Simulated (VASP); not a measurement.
Write the native input for VASP 6.6.1 that does the following.

```
Task                   : single point
Functional             : PBEsol
Potentials or basis    : VASP PAW PBE potentials, release 64 (Li_sv, Cl)
Cutoff                 : 750 eV
k mesh                 : 8 × 8 × 8
Occupations            : gaussian, width 0.01 eV
Spin                   : no spin polarisation
Dipole correction      : no
Further INCAR settings : ALGO = Normal; EDIFF = 1e-06; NBANDS = 12
```

The structure of LiCl lies in POSCAR:

```
LiCl
1.0
    2.5060912973      2.5060912973      0.0000000000
   -2.5060912973      2.5060912973      0.0000000000
    0.0000000000      2.5060912973      2.5478603458
Li Cl
1 1
Direct
    0.0000000000      0.0000000000      0.0000000000
    0.5000000000      0.5000000000      0.0000000000
```

This cell differs from its parent crystal: in-plane strain -0.01, then relaxed in part.

One way to write it, as run:

INCAR

```
PREC = Accurate ; ENCUT = 750
EDIFF = 1E-6 ; ISMEAR = 0
SIGMA = 0.01 ; LREAL = F
LASPH = T ; NELM = 120
ALGO = Normal ; ISIF = 2
LWAVE = F ; LCHARG = T
GGA = PS ; LELF = T
LVHAR = T ; NBANDS = 12
GGA_COMPAT = F
```

KPOINTS

```
regular mesh
0
Gamma
  8 8 8
```

Potentials or basis: VASP PAW PBE potentials, release 64 (Li_sv, Cl).

The run is started by

```sh
$ cat potpaw_PBE.64/Li_sv/POTCAR potpaw_PBE.64/Cl/POTCAR > POTCAR
$ mpirun -np 1 vasp_std > vasp.out
```

It gave:

```yaml
Pressure: 0.5 GPa
Band_gap_on_the_k_mesh: 6.41 eV
```

Caveat: the cell differs from its parent crystal (in-plane strain -0.01, then relaxed in part); the PAW data sets were made with another functional, which shifts forces and pressure a little.

It took 17 s on 1 thread of Intel(R) Xeon(R) Platinum 8375C CPU @ 2.90GHz (Ice Lake), with other jobs on the host, peak memory 0.19 GiB.
